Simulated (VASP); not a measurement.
A run of VASP 6.6.1:

Contents of INCAR:

```
SYSTEM = CdTe
PREC     = Accurate       ! precision mode
ENCUT    = 400            ! plane-wave cutoff, eV
EDIFF    = 1E-6           ! SCF threshold, eV
ISMEAR   = -1             ! smearing method
SIGMA    = 0.05           ! smearing width, eV
LREAL    = .False.        ! projectors in reciprocal space
LASPH    = .True.         ! aspherical terms in the spheres
NELM     = 120            ! most SCF steps
ALGO     = Normal         ! electronic algorithm
ISIF     = 2              ! what is computed and relaxed
LWAVE    = .False.        ! write WAVECAR
LCHARG   = .False.        ! write CHGCAR
GGA      = PS             ! functional
NBANDS   = 36             ! bands
GGA_COMPAT= .False.
```

The input KPOINTS:

```
regular mesh
0
Gamma
  6 6 3
  0 0 0
```

POSCAR

```
CdTe
1.0
    3.2551030000     -3.2551030000      0.0000000000
    0.0000000000      3.2551030000     -3.2551030000
    6.4735800000      6.4735800000      6.4735800000
Cd Te
3 3
Direct
    0.0000000000      0.0000000000      0.0000000000
    0.3333330000      0.6666670000      0.3333330000
    0.6666670000      0.3333330000      0.6666670000
    0.0000000000      0.0000000000      0.2500000000
    0.3333330000      0.6666670000      0.5833330000
    0.6666670000      0.3333330000      0.9166670000
```

Potentials or basis: VASP PAW PBE potentials, release 64 (Cd, Te).

Command:

```sh
$ cat potpaw_PBE.64/Cd/POTCAR potpaw_PBE.64/Te/POTCAR > POTCAR
$ mpirun -np 1 vasp_std > vasp.out
```

Hardware: 1 thread of Intel(R) Xeon(R) Platinum 8488C (Sapphire Rapids), with other jobs on the host.

**Question.** How long does it take, and how much memory?

**Answer.** It took 110 s on 1 thread of Intel(R) Xeon(R) Platinum 8488C (Sapphire Rapids), on a shared host, peak memory 0.28 GiB. Counts: scf iterations 14, k points 17.
